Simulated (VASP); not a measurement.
Wanted: the native input for a VASP 6.6.1 run.

* Task: single point
* Functional: LDA
* Potentials or basis: VASP PAW LDA potentials, release 64 (Mg, O)
* Cutoff: 600 eV
* k mesh: 8 × 8 × 8
* Occupations: gaussian, width 0.02 eV
* Spin: no spin polarisation
* Dipole correction: no
* Further INCAR settings: ALGO = Normal; EDIFF = 1e-06; NBANDS = 11

The structure of MgO lies in POSCAR:

```
MgO
1.0
    0.0000000000      2.1011303085      2.0678450759
    2.1011303085      0.0000000000      2.0678450759
    2.1011303085      2.1011303085      0.0000000000
Mg O
1 1
Direct
    0.0000000000      0.0000000000      0.0000000000
    0.5000000000      0.5000000000      0.5000000000
```

This cell differs from its parent crystal: strained cell.

These files were run (other wordings do the same):

INCAR

```
  ALGO = Normal
  EDIFF = 1E-6
  ENCUT = 600
  GGA = CA
  GGA_COMPAT = False
  ISIF = 2
  ISMEAR = 0
  LASPH = True
  LCHARG = False
  LREAL = False
  LWAVE = False
  NBANDS = 11
  NELM = 120
  PREC = Accurate
  SIGMA = 0.02
```

KPOINTS

```
k-points
0
Gamma
  8 8 8
```

Potentials or basis: VASP PAW LDA potentials, release 64 (Mg, O).

Command:

```bash
$ cat potpaw_LDA.64/Mg/POTCAR potpaw_LDA.64/O/POTCAR > POTCAR
$ mpirun -np 1 vasp_std > vasp.out
```

Results of the run:

The pressure is -4.3 GPa. The band gap on the k mesh is 4.87 eV.

Caveat: the cell differs from its parent crystal (strained cell); the cell stands under tension.

It took 5.5 s on 1 thread of Intel Xeon 8481C (shared host), peak memory 0.14 GiB.
